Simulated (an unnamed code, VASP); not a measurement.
## One calculation of Ti, two programs

```
CELL_PARAMETERS angstrom
0.00000 2.03000 2.18225
2.03000 0.00000 2.18225
2.03000 2.03000 0.00000
ATOMIC_POSITIONS crystal
Ti 0.00000 0.00000 0.00000
```

Change from the starting cell: strain +0.0750 x Voigt [0, 0, 1, 0, 0, 0], atoms carried along.

Alike in both runs: task single point; functional r2SCAN; k mesh 20 × 20 × 20; occupations gaussian, width 0.15 eV; no spin polarisation.

|  | VASP | unnamed code |
| --- | --- | --- |
| version | VASP 6.6.1 | unnamed code |
| potentials or method | VASP PAW PBE potentials, release 64 (Ti_sv) | scalar-relativistic, plane waves, PAW |
| plane-wave cutoff (eV) | 520 | 500 |
| valence electrons in the cell | 12 | 12 |

|  | VASP | unnamed code | unnamed code less VASP |
| --- | --- | --- | --- |
| gap on the k mesh at the Fermi level (eV) | none | none | - |
| pressure (GPa) | -3.4 | -3.8 | -0.36 |
| traceless stress, the component that is largest in VASP (GPa) | -1.59 | -1.58 | +0.009 |

VASP's potentials were made for PBE, not for r2SCAN. A gap of «none» marks a metal or a gap that the smearing closes.

Run times:

- unnamed code: 29 s of wall time on 1 thread of an Intel Xeon at 2.5 GHz (Skylake/Cascade Lake), started by `dft run input.yaml --threads 1 --pin off --max-ram 2560MiB --backend cpu --events-out ev --progress --plain --runs-dir out`.

Each time is that of a single run on a shared host, so it is rough. A time includes anything else that the run computed. The unnamed code was a development build. These times show the scale of the cost.
